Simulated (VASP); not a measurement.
# Sn (Pm-3m) in VASP: single point with PBEsol

Aim: the single point of Sn with PBEsol.

Everything below comes from runs of VASP 6.6.1. Logs are shortened: lines on timing, memory, paths and dates and some standing lists are left out, and cuts for length are marked.

**1. The cell of the first run**

Symmetry: Pm-3m, No. 221, cubic system. The conventional cell has a = 4.893 Å, b = 4.893 Å, c = 4.893 Å, α = 90.00°, β = 90.00°, γ = 90.00°. Within 4.5 Å of Sn (site symmetry 4/mmm) lie 8 Sn at 3.46 Å.

This isn't the form of Sn at room conditions, which is tetragonal (white tin).

**2. Single point, PBEsol**

Input file INCAR:

```
SYSTEM = Sn
ALGO = Normal ; EDIFF = 1E-6
ENCUT = 500 ; GGA = PS
GGA_COMPAT = .FALSE. ; ISIF = 2
ISMEAR = 1 ; LASPH = .TRUE.
LCHARG = .FALSE. ; LREAL = .FALSE.
LWAVE = .FALSE. ; NBANDS = 28
NELM = 120 ; PREC = Accurate
SIGMA = 0.15
```

Input file KPOINTS:

```
k-points
0
G
  5 5 5
  0 0 0
```

Input file POSCAR:

```
Sn
1.0
    4.8927450000      0.0000000000      0.0000000000
    0.0000000000      4.8927450000      0.0000000000
    0.0000000000      0.0000000000      4.8927450000
Sn
3
Direct
    0.0000000000      0.5000000000      0.5000000000
    0.5000000000      0.0000000000      0.5000000000
    0.5000000000      0.5000000000      0.0000000000
```

Potentials or basis: VASP PAW PBE potentials, release 64 (Sn_d).

Run with:

```console
cat potpaw_PBE.64/Sn_d/POTCAR > POTCAR
mpirun -np 1 vasp_std > vasp.out
```

OUTCAR:

```text
SYSTEM = Sn
   EDIFF = 1E-6
   ENCUT = 500
   GGA = PS
   ISIF = 2
   ISMEAR = 1
   LASPH = .TRUE.
   LREAL = .FALSE.
   NELM = 120
   PREC = Accurate

 ion  position               nearest neighbor table
   1  0.000  0.500  0.500-   2 3.46   3 3.46   3 3.46   2 3.46   2 3.46   3 3.46   3 3.46   2 3.46

   2  0.500  0.000  0.500-   1 3.46   3 3.46   3 3.46   1 3.46   3 3.46   3 3.46   1 3.46   1 3.46

   3  0.500  0.500  0.000-   1 3.46   2 3.46   1 3.46   2 3.46   2 3.46   2 3.46   1 3.46   1 3.46

  LATTYP: Found a simple cubic cell.
 ALAT       =     4.8927450000

  Lattice vectors:

 A1 = (   4.8927450000,   0.0000000000,   0.0000000000)
 A2 = (   0.0000000000,   4.8927450000,   0.0000000000)
 A3 = (   0.0000000000,   0.0000000000,   4.8927450000)

Analysis of symmetry for initial positions (statically):
=====================================================================
 Subroutine PRICEL returns:
 Original cell was already a primitive cell.

 Routine SETGRP: Setting up the symmetry group for a
 simple cubic supercell.

 Subroutine GETGRP returns: Found 48 space group operations
 (whereof 48 operations were pure point group operations)
 out of a pool of 48 trial point group operations.

The static configuration has the point symmetry O_h .

Analysis of symmetry for dynamics (positions and initial velocities):
=====================================================================
 Subroutine PRICEL returns:
 Original cell was already a primitive cell.

 Routine SETGRP: Setting up the symmetry group for a
 simple cubic supercell.

 Subroutine GETGRP returns: Found 48 space group operations
 (whereof 48 operations were pure point group operations)
 out of a pool of 48 trial point group operations.

The dynamic configuration has the point symmetry O_h .

 Subroutine INISYM returns: Found 48 space group operations
 (whereof 48 operations are pure point group operations),
 and found     1 'primitive' translations

----------------------------------------------------------------------------------------

                                     Primitive cell

  volume of cell :     117.1272

  direct lattice vectors                    reciprocal lattice vectors
     4.892745000  0.000000000  0.000000000     0.204384246  0.000000000  0.000000000
     0.000000000  4.892745000  0.000000000     0.000000000  0.204384246  0.000000000
     0.000000000  0.000000000  4.892745000     0.000000000  0.000000000  0.204384246

  length of vectors
     4.892745000  4.892745000  4.892745000     0.204384246  0.204384246  0.204384246

  position of ions in fractional coordinates (direct lattice)
     0.000000000  0.500000000  0.500000000
     0.500000000  0.000000000  0.500000000
     0.500000000  0.500000000  0.000000000

  ion indices of the primitive-cell ions
   primitive index   ion index
                 1           1
                 2           2
                 3           3

----------------------------------------------------------------------------------------

 KPOINTS: k-points

Automatic generation of k-mesh.
 Grid dimensions read from file:
 generate k-points for:    5    5    5

 Generating k-lattice:

  Cartesian coordinates                     Fractional coordinates (reciprocal lattice)
     0.040876849  0.000000000  0.000000000     0.200000000  0.000000000  0.000000000
     0.000000000  0.040876849  0.000000000     0.000000000  0.200000000  0.000000000
     0.000000000  0.000000000  0.040876849     0.000000000  0.000000000  0.200000000

  Length of vectors
     0.040876849  0.040876849  0.040876849

  Shift w.r.t. Gamma in fractional coordinates (k-lattice)
     0.000000000  0.000000000  0.000000000

 Subroutine IBZKPT returns following result:
 ===========================================

 Found     10 irreducible k-points:

 Following reciprocal coordinates:
            Coordinates               Weight
  0.000000  0.000000  0.000000      1.000000
  0.200000  0.000000  0.000000      6.000000
  0.400000  0.000000  0.000000      6.000000
  0.200000  0.200000  0.000000     12.000000
  0.400000  0.200000  0.000000     24.000000
  0.400000  0.400000  0.000000     12.000000
  0.200000  0.200000  0.200000      8.000000
  0.400000  0.200000  0.200000     24.000000
  0.400000  0.400000  0.200000     24.000000
  0.400000  0.400000  0.400000      8.000000
   k-points           NKPTS =     10   k-points in BZ     NKDIM =     10   number of bands    NBANDS=     28
   number of dos      NEDOS =    301   number of ions     NIONS =      3
   total plane-waves  NPLWV =  46656
   dimension x,y,z NGX =    36 NGY =   36 NGZ =   36
   dimension x,y,z NGXF=    72 NGYF=   72 NGZF=   72
   ions per type =               3
   NGX,Y,Z   is equivalent  to a cutoff of  12.23, 12.23, 12.23 a.u.
   NGXF,Y,Z  is equivalent  to a cutoff of  24.46, 24.46, 24.46 a.u.
 SYSTEM =  Sn
   PREC   = accura    normal or accurate (medium, high low for compatibility)
   ISTART =      0    job   : 0-new  1-cont  2-samecut
   ICHARG =      2    charge: 1-file 2-atom 10-const
   ISPIN  =      1    spin polarized calculation?
   LNONCOLLINEAR =      F non collinear calculations
   LSORBIT =      F    spin-orbit coupling
   LASPH  =      T    aspherical Exc in radial PAW
   ENCUT  =  500.0 eV  36.75 Ry    6.06 a.u.   8.92  8.92  8.92*2*pi/ulx,y,z
   NELM   =    120;   NELMIN=  2; NELMDL= -5     # of ELM steps
   EDIFF  = 0.1E-05   stopping-criterion for ELM
   LREAL  =      F    real-space projection
   EDIFFG = 0.1E-04   stopping-criterion for IOM
   NSW    =      0    number of steps for IOM
   IBRION =     -1    ionic relax: 0-MD 1-quasi-New 2-CG
   NFREE  =      0    steps in history (QN), initial steepest desc. (CG)
   ISIF   =      2    stress and relaxation
   ISYM   =      2    0-nonsym 1-usesym 2-fastsym
   POTIM  = 0.5000    time-step for ionic-motion
   TEBEG  =    0.0;   TEEND  =   0.0 temperature during run
   PSTRESS=    0.0 pullay stress
   NELECT =      42.0000    total number of electrons
   NUPDOWN=      -1.0000    fix difference up-down
   EMIN   =  10.00;   EMAX   =-10.00  energy-range for DOS
   EFERMI =   0.00;   METHOD = LEGACY
   ISMEAR =     1;   SIGMA  =   0.15  broadening in eV -4-tet -1-fermi 0-gaus
   EFERMI_NEDOS =   21; number of points for ismear=-14 and -15
   IALGO  =     38    algorithm
   IMIX   =      4    mixing-type and parameters
     AMIX     =   0.40;   BMIX     =  1.00
     AMIX_MAG =   1.60;   BMIX_MAG =  1.00
  volume/ion in A,a.u.               =      39.04       263.47
  Fermi-wavevector in a.u.,A,eV,Ry     =   1.163069  2.197881 18.404991  1.352729
  Thomas-Fermi vector in A             =   2.299623
   LORBIT       =      0    0 simple, 1 ext, 2 COOP (PROOUT), +10 PAW based schemes
   GGA     = PS    functional components
   LHFCALC =     F    Hartree Fock is set to
   AEXX    =    0.0000 exact exchange contribution
   IVDW    =     0    specifies the selected vdW correction
   LEPSILON=     F    determine dielectric tensor
   LRPA    =     F    only Hartree local field effects (RPA)
 non-spin polarized calculation
 Methfessel and Paxton  Order N= 1 SIGMA  =   0.15
  energy-cutoff  :      500.00
  volume of cell :      117.13
 maximum number of plane-waves:      2995
 NGX is ok and might be reduce to    36

 number of electron      41.9999992 magnetization

 Free energy of the ion-electron system (eV)
  ---------------------------------------------------
  ext. energy  EPLUGINS =         0.00000000
  ---------------------------------------------------
  free energy    TOTEN  =       -11.80633910 eV

  energy without entropy =      -11.79970425  energy(sigma->0) =      -11.80412748

 E-fermi :   3.9192     XC(G=0):  -8.7317

 val. band max:        3.9050071533   @ k =   0.2000   0.2000   0.2000
 cond. band min:       3.9341504663   @ k =   0.4000   0.4000   0.0000
 fundamental gap:      0.0291433130
 Fermi energy:         3.9192067261

 k-point     1 :       0.0000    0.0000    0.0000
  band No.  band energies     occupation
      1     -17.2579      2.00000
      2     -17.2579      2.00000
      3     -17.2579      2.00000
      4     -17.2317      2.00000
      5     -17.2102      2.00000
      6     -17.2102      2.00000
[... 20 lines left out ...]
     27       8.9247      0.00000
     28       8.9247      0.00000

 k-point     2 :       0.2000    0.0000    0.0000
  band No.  band energies     occupation
      1     -17.2560      2.00000
      2     -17.2424      2.00000
      3     -17.2424      2.00000
      4     -17.2226      2.00000
      5     -17.2093      2.00000
      6     -17.2020      2.00000
[... 20 lines left out ...]
     27       8.4461      0.00000
     28       8.4461      0.00000

 k-point     3 :       0.4000    0.0000    0.0000
  band No.  band energies     occupation
      1     -17.2526      2.00000
      2     -17.2087      2.00000
      3     -17.2028      2.00000
      4     -17.2028      2.00000
      5     -17.2012      2.00000
      6     -17.1834      2.00000
[... 20 lines left out ...]
     27       8.3977      0.00000
     28       9.6121      0.00000

 k-point     4 :       0.2000    0.2000    0.0000
  band No.  band energies     occupation
      1     -17.2442      2.00000
      2     -17.2369      2.00000
      3     -17.2364      2.00000
      4     -17.2125      2.00000
      5     -17.2053      2.00000
      6     -17.1944      2.00000
[... 20 lines left out ...]
     27       8.1142      0.00000
     28       8.7820      0.00000

 k-point     5 :       0.4000    0.2000    0.0000
  band No.  band energies     occupation
      1     -17.2382      2.00000
      2     -17.2176      2.00000
      3     -17.2028      2.00000
      4     -17.2005      2.00000
      5     -17.1931      2.00000
      6     -17.1797      2.00000
[... 20 lines left out ...]
     27       8.0800      0.00000
     28       9.9953      0.00000

 k-point     6 :       0.4000    0.4000    0.0000
  band No.  band energies     occupation
      1     -17.2203      2.00000
      2     -17.2112      2.00000
      3     -17.2070      2.00000
      4     -17.1890      2.00000
      5     -17.1880      2.00000
      6     -17.1765      2.00000
[... 20 lines left out ...]
     27       9.6009      0.00000
     28      10.1173      0.00000

 k-point     7 :       0.2000    0.2000    0.2000
  band No.  band energies     occupation
      1     -17.2394      2.00000
      2     -17.2321      2.00000
      3     -17.2321      2.00000
      4     -17.2029      2.00000
      5     -17.1926      2.00000
      6     -17.1926      2.00000
[... 20 lines left out ...]
     27       9.0025      0.00000
     28       9.0025      0.00000

 k-point     8 :       0.4000    0.2000    0.2000
  band No.  band energies     occupation
      1     -17.2321      2.00000
      2     -17.2179      2.00000
      3     -17.2136      2.00000
      4     -17.1953      2.00000
      5     -17.1883      2.00000
      6     -17.1806      2.00000
[... 20 lines left out ...]
     27       8.8626      0.00000
     28       9.4018      0.00000

 k-point     9 :       0.4000    0.4000    0.2000
  band No.  band energies     occupation
      1     -17.2197      2.00000
      2     -17.2144      2.00000
      3     -17.2144      2.00000
      4     -17.2024      2.00000
      5     -17.1984      2.00000
      6     -17.1823      2.00000
[... 20 lines left out ...]
     27       8.8075      0.00000
     28       9.6856      0.00000

 k-point    10 :       0.4000    0.4000    0.4000
  band No.  band energies     occupation
      1     -17.2194      2.00000
      2     -17.2194      2.00000
      3     -17.2167      2.00000
      4     -17.2083      2.00000
      5     -17.2073      2.00000
      6     -17.2042      2.00000
[... 20 lines left out ...]
     27       9.8536      0.00000
     28       9.8536      0.00000

------------------------ aborting loop because EDIFF is reached ----------------------------------------

  FORCE on cell =-STRESS in cart. coord.  units (eV):
  Direction    XX          YY          ZZ          XY          YZ          ZX
  --------------------------------------------------------------------------------------
  -------------------------------------------------------------------------------------
  Total       -5.3337612     -5.3337612     -5.3337612      0.0000000     -0.0000000      0.0000000
  in kB      -72.9602653    -72.9602653    -72.9602653      0.0000000     -0.0000000      0.0000000
  external PRESSURE =     -72.9602653 kB  Pullay stress =       0.0000000 kB

 VOLUME and BASIS-vectors are now :
 -----------------------------------------------------------------------------
  energy-cutoff  :      500.00
  volume of cell :      117.13
      direct lattice vectors                 reciprocal lattice vectors
     4.892745000  0.000000000  0.000000000     0.204384246  0.000000000  0.000000000
     0.000000000  4.892745000  0.000000000     0.000000000  0.204384246  0.000000000
     0.000000000  0.000000000  4.892745000     0.000000000  0.000000000  0.204384246

 POSITION                                       TOTAL-FORCE (eV/Angst)
 -----------------------------------------------------------------------------------
      0.00000      2.44637      2.44637         0.000000      0.000000      0.000000
      2.44637      0.00000      2.44637         0.000000      0.000000      0.000000
      2.44637      2.44637      0.00000         0.000000      0.000000      0.000000
 -----------------------------------------------------------------------------------
    total drift:                                0.000000      0.000000      0.000000

  FREE ENERGIE OF THE ION-ELECTRON SYSTEM (eV)
  ---------------------------------------------------
  free  energy   TOTEN  =       -11.8063390975 eV

  energy  without entropy=      -11.7997042530  energy(sigma->0) =      -11.80412748
```

Wall time 20 s (1 thread of Intel Xeon Platinum 8259CL at 2.50GHz (Skylake/Cascade Lake), shared host); peak memory 0.2 GiB.

Results:

```yaml
Free_energy: -11.8063 eV
Pressure: -7.3 GPa
Band_gap_on_the_k_mesh: zero (bands 21 and 22 overlap by 2.25 eV)
```

Caveat: the cell stands under tension; the PAW data sets were made with another functional, which shifts forces and pressure a little; spin-orbit coupling is left out, which moves the levels of the heavy elements.

The gap in the log of VASP goes by the Fermi energy; the results here count the filled bands.